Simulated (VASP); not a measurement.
# NaMg15O16 (a cell with a defect) in VASP: notebook

The runs below take NaMg15O16 (a cell with a defect) through single point, with PBE.

Everything below comes from runs of VASP 6.6.1. Logs are shortened: lines on timing, memory, paths and dates and some standing lists are left out, and cuts for length are marked.

**1. The cell of the first run**

The cell holds a defect, 32 atoms: a = 7.369 Å, b = 7.369 Å, c = 7.369 Å, α = 109.47°, β = 109.47°, γ = 109.47°.

**2. Single point, PBE, collinear spin**

Contents of INCAR:

```
SYSTEM = NaMg15O16
  PREC = Accurate
  ENCUT = 520
  EDIFF = 1E-6
  ISMEAR = -1
  SIGMA = 0.01
  LREAL = Auto
  LASPH = .True.
  NELM = 200
  ALGO = Normal
  ISIF = 2
  LWAVE = .False.
  LCHARG = .True.
  ISPIN = 2
  MAGMOM = 0 0 0 0 0 0 0 0 0 0 0 0 0 0 0 0 0.15 0.14 0.14 0.15 0.1 0.14 0.1 0.14 0.15 0.15 0.14 0.14 0.1 0.15 0.1 0.15
  LORBIT = 11
  NUPDOWN = 2.0
  GGA = PE
  LELF = .True.
  LVHAR = .True.
  NBANDS = 92
  NELECT = 132.0
  GGA_COMPAT = .False.
```

Contents of KPOINTS:

```
regular mesh
0
Gamma
  1 1 1
  0 0 0
```

Contents of POSCAR:

```
NaMg15O16
1.0
   -4.2543812303      4.2543812303      4.2543812303
    4.2543812303     -4.2543812303      4.2543812303
    4.2543812303      4.2543812303     -4.2543812303
Mg Na O
15 1 16
Direct
   -0.0001593345      0.0030643140      0.0007959480
   -0.0001554063      0.2511478866      0.7526886066
   -0.0001464103      0.4992646041      0.4969939028
   -0.0001522374      0.7473672278      0.2489062405
    0.2479494864     -0.0007395409      0.7488934917
    0.2479422880      0.2511671087      0.4969895284
    0.2479284130      0.7473539469      0.0007932378
    0.4960293137     -0.0045639704      0.4969808688
    0.4960474986      0.2511405864      0.2488900336
    0.4960316356      0.4992650694      0.0008063150
    0.4960506704      0.7473687664      0.7451167786
    0.7479527144     -0.0007418548      0.2489003512
    0.7517639816      0.2511778494      0.0008008486
    0.7479430109      0.4992505301      0.7488992509
    0.7441375864      0.7473618741      0.4969970302
    0.2479301750      0.4992432808      0.2488850753
   -0.0020459689     -0.0007294250      0.4989021461
   -0.0137582062      0.2375724749      0.2488899356
   -0.0137431950      0.4992638595     -0.0127933341
   -0.0020611010      0.7492586209      0.7488923597
    0.2479295997     -0.0007424950      0.2488906825
    0.2479437748      0.2375554233     -0.0127975949
    0.2479426443      0.4992605430      0.7488970235
    0.2479531536      0.7609538270      0.5105991469
    0.4979423900     -0.0007413671     -0.0011078804
    0.4979399972      0.2492579964      0.7488860172
    0.5096391294      0.4992591996      0.5105893776
    0.5096128169      0.7609494726      0.2488865750
    0.7479425084     -0.0007419032      0.7488915270
    0.7479386232      0.2492374554      0.4988851215
    0.7479409794      0.4992744175      0.2488993881
    0.7479431930      0.7492598610     -0.0010916877
```

Potentials or basis: VASP PAW PBE potentials, release 64 (Mg, Na_pv, O).

On the command line:

```console
cat potpaw_PBE.64/Mg/POTCAR potpaw_PBE.64/Na_pv/POTCAR potpaw_PBE.64/O/POTCAR > POTCAR
mpirun -np 1 vasp_gam > vasp.out
```

OUTCAR:

```text
SYSTEM = NaMg15O16
   PREC = Accurate
   ENCUT = 520
   EDIFF = 1E-6
   ISMEAR = -1
   LREAL = Auto
   LASPH = .True.
   NELM = 200
   ISIF = 2
   ISPIN = 2
   LORBIT = 11
   NUPDOWN = 2.0
   GGA = PE
   NELECT = 132.0

 ion  position               nearest neighbor table
   1  1.000  0.003  0.001-  22 2.11  18 2.11  21 2.13  29 2.13  20 2.14  32 2.14  16 2.99  13 2.99
                             2 2.99   6 2.99   9 2.99  12 3.01   5 3.01  14 3.03  11 3.03   7 3.03
   2  1.000  0.251  0.753-  22 2.11  19 2.11  29 2.13  23 2.13  17 2.14  30 2.14  10 2.99   1 2.99
                            13 2.99  16 2.99   7 2.99   5 3.01  14 3.01  12 3.03  15 3.03   6 3.03
   3  1.000  0.499  0.497-  24 2.11  18 2.11  23 2.13  31 2.13  20 2.14  30 2.14  16 2.99   6 2.99
                             4 2.99  13 2.99  11 2.99   5 3.01  12 3.01  14 3.03   7 3.03   9 3.03
   4  1.000  0.747  0.249-  24 2.11  19 2.11  21 2.13  31 2.13  17 2.14  32 2.14   8 2.99  13 2.99
                             3 2.99   7 2.99  16 2.99   5 3.01  14 3.01  12 3.03   6 3.03  15 3.03
   5  0.248  0.999  0.749-  24 2.03  22 2.03  25 2.13  26 2.13  17 2.13  20 2.13   4 3.01   2 3.01
                             8 3.01  11 3.01   3 3.01   9 3.01  10 3.01   1 3.01   7 3.03   6 3.03
   6  0.248  0.251  0.497-  27 2.11  18 2.11  21 2.13  23 2.13  17 2.14  26 2.14  16 2.99   3 2.99
                             1 2.99  11 2.99   9 2.99  12 3.01  14 3.01   5 3.03   2 3.03   4 3.03
   7  0.248  0.747  0.001-  19 2.11  28 2.11  21 2.13  23 2.13  20 2.14  25 2.14   8 2.99  10 2.99
                             4 2.99  16 2.99   2 2.99  14 3.01  12 3.01   5 3.03   9 3.03   1 3.03
   8  0.496  0.995  0.497-  28 2.11  24 2.11  29 2.13  21 2.13  30 2.14  26 2.14   4 2.99  15 2.99
                             7 2.99  16 2.99  11 2.99   5 3.01  12 3.01  14 3.03   9 3.03   2 3.03
   9  0.496  0.251  0.249-  22 2.11  27 2.11  21 2.13  31 2.13  25 2.14  30 2.14   6 2.99   1 2.99
[... 17 lines left out ...]
  19  0.986  0.499  0.987-  14 2.03  13 2.11   7 2.11   4 2.11   2 2.11  16 2.23
  20  0.998  0.749  0.749-  14 2.13   5 2.13   7 2.14  15 2.14   3 2.14   1 2.14
  21  0.248  0.999  0.249-   4 2.13   1 2.13   6 2.13   7 2.13   9 2.13   8 2.13
  22  0.248  0.238  0.987-   5 2.03   1 2.11  10 2.11   2 2.11   9 2.11  16 2.23
[... 8 lines left out ...]
  31  0.748  0.499  0.249-  15 2.13   4 2.13  10 2.13   3 2.13   9 2.13  13 2.13
  32  0.748  0.749  0.999-  12 2.13  14 2.13  11 2.14   4 2.14  10 2.14   1 2.14

  LATTYP: Found a body centered cubic cell.
 ALAT       =     8.5087624606

  Lattice vectors:

 A1 = (  -4.2543812303,   4.2543812303,   4.2543812303)
 A2 = (   4.2543812303,  -4.2543812303,   4.2543812303)
 A3 = (   4.2543812303,   4.2543812303,  -4.2543812303)

Analysis of symmetry for initial positions (statically):
=====================================================================
 Subroutine PRICEL returns:
 Original cell was already a primitive cell.

 Routine SETGRP: Setting up the symmetry group for a
 body centered cubic supercell.

 Subroutine GETGRP returns: Found  1 space group operations
 (whereof  1 operations were pure point group operations)
 out of a pool of 48 trial point group operations.

The static configuration has the point symmetry C_1 .

Analysis of symmetry for dynamics (positions and initial velocities):
=====================================================================
 Subroutine PRICEL returns:
 Original cell was already a primitive cell.

 Routine SETGRP: Setting up the symmetry group for a
 body centered cubic supercell.

 Subroutine GETGRP returns: Found  1 space group operations
 (whereof  1 operations were pure point group operations)
 out of a pool of 48 trial point group operations.

The dynamic configuration has the point symmetry C_1 .

Analysis of structural, dynamic, and magnetic symmetry:
=====================================================================
 Subroutine PRICEL returns:
 Original cell was already a primitive cell.

 Routine SETGRP: Setting up the symmetry group for a
 body centered cubic supercell.

 Subroutine GETGRP returns: Found  1 space group operations
 (whereof  1 operations were pure point group operations)
 out of a pool of 48 trial point group operations.

The overall configuration has the point symmetry C_1 .

 Subroutine INISYM returns: Found  1 space group operations
 (whereof  1 operations are pure point group operations),
 and found     1 'primitive' translations

----------------------------------------------------------------------------------------

                                     Primitive cell

  volume of cell :     308.0131

  direct lattice vectors                    reciprocal lattice vectors
    -4.254381230  4.254381230  4.254381230     0.000000000  0.117525904  0.117525904
     4.254381230 -4.254381230  4.254381230     0.117525904  0.000000000  0.117525904
[... 120 lines left out ...]
   NELM   =    200;   NELMIN=  2; NELMDL= -5     # of ELM steps
   EDIFF  = 0.1E-05   stopping-criterion for ELM
   LREAL  =      T    real-space projection
   EDIFFG = 0.1E-04   stopping-criterion for IOM
   NSW    =      0    number of steps for IOM
   IBRION =     -1    ionic relax: 0-MD 1-quasi-New 2-CG
   NFREE  =      0    steps in history (QN), initial steepest desc. (CG)
   ISIF   =      2    stress and relaxation
   ISYM   =      2    0-nonsym 1-usesym 2-fastsym
   POTIM  = 0.5000    time-step for ionic-motion
   TEBEG  =    0.0;   TEEND  =   0.0 temperature during run
   PSTRESS=    0.0 pullay stress
   NELECT =     132.0000    total number of electrons
   NUPDOWN=       2.0000    fix difference up-down
   EMIN   =  10.00;   EMAX   =-10.00  energy-range for DOS
   EFERMI =   0.00;   METHOD = LEGACY
   ISMEAR =    -1;   SIGMA  =   0.01  broadening in eV -4-tet -1-fermi 0-gaus
   EFERMI_NEDOS =   21; number of points for ismear=-14 and -15
   IALGO  =     38    algorithm
   IMIX   =      4    mixing-type and parameters
     AMIX     =   0.40;   BMIX     =  1.00
     AMIX_MAG =   1.60;   BMIX_MAG =  1.00
  volume/ion in A,a.u.               =       9.63        64.96
  Fermi-wavevector in a.u.,A,eV,Ry     =   1.234269  2.332430 20.727379  1.523419
  Thomas-Fermi vector in A             =   2.368966
   LORBIT       =     11    0 simple, 1 ext, 2 COOP (PROOUT), +10 PAW based schemes
   GGA     = PE    functional components
   LHFCALC =     F    Hartree Fock is set to
   AEXX    =    0.0000 exact exchange contribution
   IVDW    =     0    specifies the selected vdW correction
   LEPSILON=     F    determine dielectric tensor
   LRPA    =     F    only Hartree local field effects (RPA)
 spin polarized calculation
  energy-cutoff  :      520.00
  volume of cell :      308.01
 maximum number of plane-waves:      4196
 NGX is ok and might be reduce to    54

 number of electron     132.0000032 magnetization       2.0000119

 Free energy of the ion-electron system (eV)
  ---------------------------------------------------
  ext. energy  EPLUGINS =         0.00000000
  ---------------------------------------------------
  free energy    TOTEN  =      -188.42483240 eV

  energy without entropy =     -188.40573889  energy(sigma->0) =     -188.41528565

 E-fermi :   2.8880     XC(G=0): -10.8761

 val. band max:        2.6911692142   @ k =   0.0000   0.0000   0.0000
 cond. band min:       2.8946048848   @ k =   0.0000   0.0000   0.0000
 fundamental gap:      0.2034356706
 Fermi energy:         2.9960827247

 spin component 1

 k-point     1 :       0.0000    0.0000    0.0000
  band No.  band energies     occupation
      1     -17.2006      1.00000
      2     -17.2005      1.00000
      3     -17.2004      1.00000
      4     -14.4079      1.00000
      5     -13.3981      1.00000
      6     -13.3979      1.00000
[... 70 lines left out ...]
     77      12.2540      0.00000
     78      12.2541      0.00000
 Fermi energy:         2.8879745823

 spin component 2

 k-point     1 :       0.0000    0.0000    0.0000
  band No.  band energies     occupation
      1     -17.1959      1.00000
      2     -17.1958      1.00000
      3     -17.1957      1.00000
      4     -14.2405      1.00000
      5     -13.2558      1.00000
      6     -13.2556      1.00000
[... 70 lines left out ...]
     77      12.3131      0.00000
     78      12.3134      0.00000
 [bands above 78 left out]

------------------------ aborting loop because EDIFF is reached ----------------------------------------

  FORCE on cell =-STRESS in cart. coord.  units (eV):
  Direction    XX          YY          ZZ          XY          YZ          ZX
  --------------------------------------------------------------------------------------
  -------------------------------------------------------------------------------------
  Total       -5.1165678     -5.0264862     -5.0791405      0.0053379      0.0151646     -0.0303148
  in kB      -26.6146104    -26.1460369    -26.4199266      0.0277661      0.0788810     -0.1576873
  external PRESSURE =     -26.3935246 kB  Pullay stress =       0.0000000 kB

 VOLUME and BASIS-vectors are now :
 -----------------------------------------------------------------------------
  energy-cutoff  :      520.00
  volume of cell :      308.01
      direct lattice vectors                 reciprocal lattice vectors
    -4.254381230  4.254381230  4.254381230     0.000000000  0.117525904  0.117525904
     4.254381230 -4.254381230  4.254381230     0.117525904  0.000000000  0.117525904
     4.254381230  4.254381230 -4.254381230     0.117525904  0.117525904  0.000000000

 POSITION                                       TOTAL-FORCE (eV/Angst)
 -----------------------------------------------------------------------------------
     -4.23728      4.24405      4.26335        -0.084717     -0.000298     -0.085502
      0.01698      6.38747      2.11997        -0.083842     -0.086281     -0.000403
     -0.01529      4.24410      4.26342         0.084486     -0.000964     -0.086314
     -0.01521      2.13309      6.37438         0.083823     -0.085707     -0.000239
      6.38244     -0.01028      2.12003        -0.000398      0.000682      0.000096
      2.12810      2.10066      0.00902        -0.000792      0.083558     -0.086425
[... 24 lines left out ...]
      0.00099      2.11684      4.24722        -0.000404      0.002364      0.001079
      4.25534      4.24414      2.11994        -0.000376      0.001733      0.001524
 -----------------------------------------------------------------------------------
    total drift:                                0.003185      0.047279      0.035438

  FREE ENERGIE OF THE ION-ELECTRON SYSTEM (eV)
  ---------------------------------------------------
  free  energy   TOTEN  =      -188.4248324046 eV

  energy  without entropy=     -188.4057388896  energy(sigma->0) =     -188.41528565

 total charge

# of ion       s       p       d       tot
------------------------------------------
    1        0.136   0.166   0.073   0.375
    2        0.136   0.166   0.073   0.375
    3        0.136   0.166   0.073   0.375
    4        0.136   0.166   0.073   0.375
    5        0.146   0.181   0.082   0.410
    6        0.136   0.166   0.073   0.375
[... 24 lines left out ...]
   31        1.541   3.521   0.000   5.062
   32        1.544   3.506   0.000   5.050
--------------------------------------------------
tot         26.852  64.821   1.119  92.792

 magnetization (x)

# of ion       s       p       d       tot
------------------------------------------
    1       -0.001  -0.000  -0.001  -0.002
    2       -0.001  -0.000  -0.001  -0.002
    3       -0.001  -0.000  -0.001  -0.002
    4       -0.001  -0.000  -0.001  -0.002
    5       -0.002   0.001  -0.001  -0.001
    6       -0.001  -0.000  -0.001  -0.002
[... 24 lines left out ...]
   31        0.001   0.081   0.000   0.083
   32        0.002   0.121   0.000   0.123
--------------------------------------------------
tot          0.002   1.737  -0.012   1.727
```

Run time: 6.4 min. Hardware: 1 thread of Intel Xeon 8481C, shared host; peak memory 0.55 GiB.

What came out:

```yaml
Free_energy: -188.4248 eV
Largest_force: 0.124 eV/Å
Net_moment: 2.00 μB per cell
Site_moments: Mg -0.00; Na +0.00; O +0.12, +0.08 (each value once) μB
Valence_electrons_inside_the_program's_atomic_spheres: Mg 0.38, 0.41 (each value once); Na 6.13; O 5.05, 5.06 (each value once)
```

Forces in eV/Å, atoms in the order of the input:
```
Mg  -0.085  0.000 -0.086
Mg  -0.084 -0.086  0.000
Mg   0.084 -0.001 -0.086
Mg   0.084 -0.086  0.000
Mg   0.000  0.001  0.000
Mg  -0.001  0.084 -0.086
Mg   0.000 -0.086  0.085
Mg   0.086 -0.001  0.084
Mg  -0.086  0.082 -0.001
Mg  -0.086  0.000  0.083
Mg   0.086  0.082  0.000
Mg   0.000 -0.002  0.001
Mg   0.000 -0.087 -0.088
Mg  -0.001  0.000  0.001
Mg   0.000  0.083  0.085
Na   0.000 -0.001  0.000
O    0.000  0.001  0.001
O   -0.001 -0.001 -0.038
O    0.000 -0.036 -0.002
O    0.000  0.002  0.001
O    0.000  0.002  0.002
O   -0.038 -0.001  0.001
O    0.000  0.002  0.001
O    0.038 -0.001  0.000
O    0.000  0.002  0.001
O    0.001  0.002  0.002
O    0.000  0.036 -0.001
O    0.000  0.002  0.037
O    0.000  0.002  0.001
O    0.002  0.002  0.002
O    0.000  0.002  0.001
O    0.000  0.002  0.002
```

Caveat: the k points lie up to 1.04 Å⁻¹ apart, too coarse for converged energies, forces and pressures; the cell carries a net charge on a neutralising background, which shifts energy and pressure; the cell is charged against a uniform background, so pressure and absolute levels hang on convention; the total moment is fixed, so each spin has its own Fermi level and the state may be an excited one.

[end of part 1 of 2]
